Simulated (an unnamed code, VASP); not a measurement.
## One calculation of Nb2B5, two programs

```
Nb B
1.0
     0.00000    4.39311    4.39311
     4.39311    0.00000    4.39311
     4.39311    4.39311    0.00000
Nb B
4 10
Direct
  0.12500 0.12500 0.12500
  0.62500 0.12500 0.12500
  0.12500 0.12500 0.62500
  0.12500 0.62500 0.12500
  0.75000 0.75000 0.75000
  0.50000 0.50000 0.50000
  0.85873 0.85873 0.85873
  0.82619 0.39127 0.39127
  0.85873 0.85873 0.42381
  0.39127 0.82619 0.39127
  0.42381 0.85873 0.85873
  0.39127 0.39127 0.39127
  0.85873 0.42381 0.85873
  0.39127 0.39127 0.82619
```

Alike in both runs: functional PBE; k mesh 4 × 4 × 4; occupations gaussian, width 0.1 eV; no spin polarisation.

The unnamed code relaxed the structure, and its values are those at the end. VASP's run is a single point on that final structure, the one shown.

```csv
,VASP,unnamed code
version,VASP 6.6.1,unnamed code
potentials or method,"VASP PAW PBE potentials, release 64 (Nb_sv, B)","scalar-relativistic, plane waves, PAW"
plane-wave cutoff (eV),520,420
valence electrons in the cell,82,82
```

```tsv
	VASP	unnamed code	unnamed code less VASP
gap on the k mesh at the Fermi level (eV)	none	none	-
pressure (GPa)	-0.3	-0.1	+0.18
rms of the force components (eV/Å)	0.008	0.002	-0.0065
```

A gap of «none» marks a metal or a gap that the smearing closes.

Time and hardware:

|  | unnamed code | VASP |
| --- | --- | --- |
| wall time | 88 s | not given |
| run on | 1 thread | 1 core |
| processor | AMD EPYC (Zen 3) | Intel Xeon 6975P-C (Granite Rapids) |
| launch command | `dft run input.yaml --threads 1 --pin off --max-ram 2560MiB --backend cpu --events-out ev --progress --plain --runs-dir out` | `mpirun -np 1 vasp_std > vasp.out` |

Each run was timed once on a shared host, so it is rough. The unnamed code's time covers its whole relaxation, of 7 steps. The unnamed code was a development build.
